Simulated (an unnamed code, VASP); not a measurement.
**In2SiS in VASP and in the unnamed code**

```
CELL_PARAMETERS angstrom
4.43135 0.00000 0.00000
-2.21568 3.83766 0.00000
0.00000 0.00000 6.48501
ATOMIC_POSITIONS crystal
In 0.33333 0.66667 0.00000
In 0.00000 0.00000 0.00000
Si 0.00000 0.00000 0.50000
S 0.66667 0.33333 0.50000
```

Alike in both runs: task single point; functional PBE; k mesh 6 × 6 × 4; occupations gaussian, width 0.1 eV; no spin polarisation.

|  | VASP | unnamed code |
| --- | --- | --- |
| version | VASP 6.6.1 | unnamed code |
| potentials or method | VASP PAW PBE potentials, release 64 (In_d, Si, S) | scalar-relativistic, plane waves, PAW |
| plane-wave cutoff (eV) | 520 | 420 |
| valence electrons in the cell | 36 | 36 |

VASP gave:

```
gap on the k mesh at the Fermi level (eV)                     : none
pressure (GPa)                                                : 4.3
traceless stress, the component that is largest in VASP (GPa) : -9.21
```

Question: What did the unnamed code give for the same quantities?

Answer: gap on the k mesh at the Fermi level (eV): none; pressure (GPa): 4.3; traceless stress, the component that is largest in VASP (GPa): -9.20.

A gap of «none» marks a metal or a gap that the smearing closes.

Time and hardware:

|  | VASP | unnamed code |
| --- | --- | --- |
| wall time | not given | 4.3 s |
| run on | 1 core | 1 thread |
| processor | Intel Xeon 6975P-C (Granite Rapids) | Arm Neoverse V2 |
| launch command | `mpirun -np 1 vasp_std > vasp.out` | `dft run input.yaml --threads 1 --pin off --max-ram 2560MiB --backend cpu --events-out ev --progress --plain --runs-dir out` |

Each time is that of a single run on a host shared with other jobs, which can slow it. A run may also have computed things that aren't shown. The unnamed code was a development build.
